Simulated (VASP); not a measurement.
A run of VASP 6.6.1 is set up as follows.

INCAR

```
SYSTEM = TlVSe3
ALGO = Normal ; EDIFF = 1E-6
ENCUT = 520 ; GGA = PE
ISIF = 2 ; ISMEAR = 0
LASPH = .TRUE. ; LCHARG = .FALSE.
LREAL = .FALSE. ; LWAVE = .FALSE.
NBANDS = 30 ; NELM = 80
PREC = Accurate ; SIGMA = 0.1
```

KPOINTS

```
k-points
0
G
  8 8 8
  0 0 0
```

POSCAR

```
TlVSe3
1.0
    4.9332806604      0.0000000000      0.0000000000
    0.0000000000      4.9332806604      0.0000000000
    0.0000000000      0.0000000000      4.9332806604
V Tl Se
1 1 3
Direct
    0.0000000000      0.0000000000      0.0000000000
    0.5000000000      0.5000000000      0.5000000000
    0.5000000000      0.0000000000      0.0000000000
    0.0000000000      0.5000000000      0.0000000000
    0.0000000000      0.0000000000      0.5000000000
```

Potentials or basis: VASP PAW PBE potentials, release 64 (V_sv, Tl_d, Se).

Run with:

```bash
$ cat potpaw_PBE.64/V_sv/POTCAR potpaw_PBE.64/Tl_d/POTCAR potpaw_PBE.64/Se/POTCAR > POTCAR
$ mpirun -np 1 vasp_std > vasp.out
```

(1) Predict the pressure.

(2) Predict the band gap on the k mesh.

## Answers

(1) 0.1 GPa.

(2) zero (band 22 reaches 5.00 eV, above the bottom of band 23 at 3.85 eV).

Caveat: spin-orbit coupling is left out, which moves the levels of the heavy elements; the run has no spin polarisation.

Time and hardware: a run of the PBE single point behind this (5 atoms in its input) took 59 s on one MPI rank of Intel Xeon 6975P-C (Granite Rapids). The host was shared with other jobs.
